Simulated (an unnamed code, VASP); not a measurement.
**Two plane-wave programs on Sb**

INCAR

```
SYSTEM = Sb
ALGO = Normal
EDIFF = 1E-7
ENCUT = 520
ISIF = 2
ISMEAR = -1
LASPH = .True.
LCHARG = .False.
LREAL = .False.
LWAVE = .False.
NBANDS = 12
NELM = 80
PREC = Accurate
SIGMA = 0.1
```

Contents of KPOINTS:

```
k-points
0
Gamma
  15 15 15
  0 0 0
```

Contents of POSCAR:

```
Sb
1.0
    2.1456002536      1.2387628840      3.6587425366
   -2.1456002536      1.2387628840      3.6587425366
    0.0000000000     -2.4775257680      3.6587425366
Sb
2
Direct
    0.2359371474      0.2359371474      0.2359371474
    0.7640628526      0.7640628526      0.7640628526
```

Input for the unnamed code:

```yaml
crystal:
  lattice:
    - [2.1456002536, 1.238762884, 3.6587425366]
    - [-2.1456002536, 1.238762884, 3.6587425366]
    - [0.0, -2.477525768, 3.6587425366]
  atoms:
    - { symbol: Sb, position: [0.2359371474, 0.2359371474, 0.2359371474] }
    - { symbol: Sb, position: [0.7640628526, 0.7640628526, 0.7640628526] }
hamiltonian:
  xc: lda
  pseudopotentials:
    kind: paw
    paw:
      Sb: "pseudopotentials/Sb.paw"
basis:
  ecutwfc: 420
  fft_grid_basis: typed
kpoints:
  mp_grid: { grid: [15, 15, 15], shift: [0, 0, 0] }
magnetization:
  spin_polarized: false
scf:
  occupations: { method: fermi_dirac, width: 0.1 }
  lower_state_search: "off"
output:
  stress: true
```

Alike in both runs: task single point; functional LDA; k mesh 15 × 15 × 15; occupations fermi-dirac, width 0.1 eV; no spin polarisation.

|  | VASP | unnamed code |
| --- | --- | --- |
| version | VASP 6.6.1 | unnamed code |
| potentials or method | VASP PAW LDA potentials, release 64 (Sb), cutoff 520 eV | plane waves (420 eV) with PAW, scalar-relativistic |
| valence electrons in the cell | 10 | 30 |

VASP gave:

- pressure (GPa): 0.3
- traceless stress, the component that is largest in VASP (GPa): -0.09

Question: Which values does the unnamed code return?

Answer: Pressure (GPa): 0.0; traceless stress, the component that is largest in VASP (GPa): -0.03.

LDA's correlation is that of Perdew and Zunger in VASP and of Perdew and Wang (1992) in the unnamed code. VASP's potentials hold 10 valence electrons a cell and the unnamed code's 30, so a difference there can come from the potentials and not from the codes.

Neither program's run includes spin-orbit coupling.

How long it took:

|  | unnamed code | VASP |
| --- | --- | --- |
| wall time | 11 s | not given |
| run on | 2 threads | 1 core |
| processor | Intel Xeon Platinum 8259CL (Skylake/Cascade Lake) | AMD EPYC 7R43 (Zen 3) |
| launch command | `dft run input.yaml --threads 2 --pin off --max-ram 5120MiB --backend cpu --events-out ev --progress --plain --runs-dir out` | `mpirun -np 1 vasp_std > vasp.out` |

Each time is that of a single run on a shared host, so it is rough. A time includes anything else that the run computed. The unnamed code was a development build. These times show the scale of the cost.
